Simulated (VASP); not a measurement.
Here is a VASP 6.6.1 calculation.

Contents of INCAR:

```
SYSTEM = Al2O3
ALGO = Normal ; EDIFF = 1E-6
ENCUT = 520 ; GGA = PE
ISIF = 2 ; ISMEAR = -1
LASPH = .True. ; LCHARG = .True.
LELF = .True. ; LREAL = .False.
LVHAR = .True. ; LWAVE = .False.
NBANDS = 35 ; NELM = 60
PREC = Accurate ; SIGMA = 0.02
```

File KPOINTS:

```
k-points
0
Gamma
  8 8 8
  0 0 0
```

The input POSCAR:

```
Al2O3
1.0
    2.3802500000      1.3742379782      4.2452293334
   -2.3802500000      1.3742379782      4.2452293334
    0.0000000000     -2.7484759565      4.2452293334
Al O
4 6
Direct
    0.3526924642      0.3526924642      0.3526924642
    0.1473075358      0.1473075358      0.1473075358
    0.6473075358      0.6473075358      0.6473075358
    0.8526924642      0.8526924642      0.8526924642
    0.5560704807      0.9439295193      0.2500000000
    0.2500000000      0.5560704807      0.9439295193
    0.9439295193      0.2500000000      0.5560704807
    0.4439295193      0.0560704807      0.7500000000
    0.7500000000      0.4439295193      0.0560704807
    0.0560704807      0.7500000000      0.4439295193
```

Potentials or basis: VASP PAW PBE potentials, release 64 (Al, O).

The run is started by

```console
$ cat potpaw_PBE.64/Al/POTCAR potpaw_PBE.64/O/POTCAR > POTCAR
$ mpirun -np 1 vasp_std > vasp.out
```

Task: Predict the largest force.

Result: 0.010 eV/Å.

Task: What does it give for the band gap on the k mesh?

Result: 6.30 eV.

Task: Predict the pressure.

Result: 12.5 GPa.

Forces in eV/Å, atoms in the order of the input:
```
Al   0.000  0.000  0.010
Al   0.000  0.000 -0.010
Al   0.000  0.000 -0.010
Al   0.000  0.000  0.010
O    0.007  0.000  0.000
O   -0.003  0.006  0.000
O   -0.003 -0.006  0.000
O   -0.007  0.000  0.000
O    0.003 -0.006  0.000
O    0.003  0.006  0.000
```

Caveat: the cell differs from its parent crystal (z stretched by -2 %, then relaxed in part); the stress differs along the axes, from 10 to 17 GPa. A k mesh can miss the band edges.

Run time: the PBE single point behind this (10 atoms in its input) needed 91 s (wall time) on one MPI rank of Intel Xeon 6975P-C (Granite Rapids). The host was shared with other jobs.
